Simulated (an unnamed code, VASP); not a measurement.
Ca4BeBi in VASP and in the unnamed code

Contents of INCAR:

```
ALGO = Fast
EDIFF = 1E-6
EDIFFG = -0.01
ENCUT = 600
GGA = PE
IBRION = 2
ISIF = 3
ISMEAR = 0
LASPH = True
LCHARG = False
LREAL = False
LWAVE = False
NELM = 80
NSW = 100
PREC = Accurate
SIGMA = 0.1
```

KPOINTS

```
k-points
0
Gamma
  8 8 8
```

File POSCAR:

```
Ca4BeBi
1.0
    0.0000000000      4.6833681978      4.6833681978
    4.6833681978      0.0000000000      4.6833681978
    4.6833681978      4.6833681978      0.0000000000
Ca Be Bi
4 1 1
Direct
    0.8767522735      0.3744159088      0.3744159088
    0.3744159088      0.3744159088      0.3744159088
    0.3744159088      0.8767522735      0.3744159088
    0.3744159088      0.3744159088      0.8767522735
    0.7500000000      0.7500000000      0.7500000000
    0.0000000000      0.0000000000      0.0000000000
```

Input for the unnamed code:

```yaml
crystal:
  lattice:
    - [0.0, 4.6833681978, 4.6833681978]
    - [4.6833681978, 0.0, 4.6833681978]
    - [4.6833681978, 4.6833681978, 0.0]
  atoms:
    - { symbol: Ca, position: [0.8767522735, 0.3744159088, 0.3744159088] }
    - { symbol: Ca, position: [0.3744159088, 0.3744159088, 0.3744159088] }
    - { symbol: Ca, position: [0.3744159088, 0.8767522735, 0.3744159088] }
    - { symbol: Ca, position: [0.3744159088, 0.3744159088, 0.8767522735] }
    - { symbol: Be, position: [0.75, 0.75, 0.75] }
    - { symbol: Bi, position: [0.0, 0.0, 0.0] }
basis:
  ecutwfc: 420
kpoints:
  mp_grid: { grid: [8, 8, 8] }
hamiltonian:
  xc: pbe
scf:
  occupations: { method: gaussian, width: 0.1 }
output:
  forces: true
  stress: true
  eigenvalues: true
  write_density: true
  write_potential: true
  elf: true
  volumetric_format: npy
relax:
  adjacent_minimum: "off"
  f_tol: 0.01
  max_steps: 80
  cell: { stress_tol: 0.05 }
```

Alike in both runs: task relaxation of cell and atoms; functional PBE; k mesh 8 × 8 × 8; occupations gaussian, width 0.1 eV; no spin polarisation.

|  | VASP | unnamed code |
| --- | --- | --- |
| version | VASP 6.6.1 | unnamed code |
| potentials or method | VASP PAW PBE potentials, release 64 (Ca_sv, Be, Bi_d) | scalar-relativistic, plane waves, PAW |
| plane-wave cutoff (eV) | 600 | 420 |
| valence electrons in the cell | 57 | 57 |

VASP gave:

```
gap on the k mesh at the Fermi level, each at its own relaxed structure (eV)  : none
relaxed volume (Å³/atom)                                                      : 34.20
relaxed length of the cell vector where the two differ most in proportion (Å) : 6.620
```

Which values does the unnamed code return?

gap on the k mesh at the Fermi level, each at its own relaxed structure (eV): none; relaxed volume (Å³/atom): 34.24; relaxed length of the cell vector where the two differ most in proportion (Å): 6.623.

A gap of «none» marks a metal or a gap that the smearing closes.

Spin-orbit coupling is off throughout.

Run times:

|  | VASP | unnamed code |
| --- | --- | --- |
| wall time | not given | 35 s |
| run on | 1 core | 1 thread |
| processor | virtual AMD Turin | Arm Neoverse V2 |
| launch command | `mpirun -np 1 vasp_std > vasp.out` | `dft run input.yaml --threads 1 --pin off --max-ram 2560MiB --backend cpu --events-out ev --progress --plain --runs-dir out` |

Each run was timed once on a shared host, so it is rough. The unnamed code's time covers its whole relaxation, of 2 steps. The unnamed code was a development build. These times show the scale of the cost.
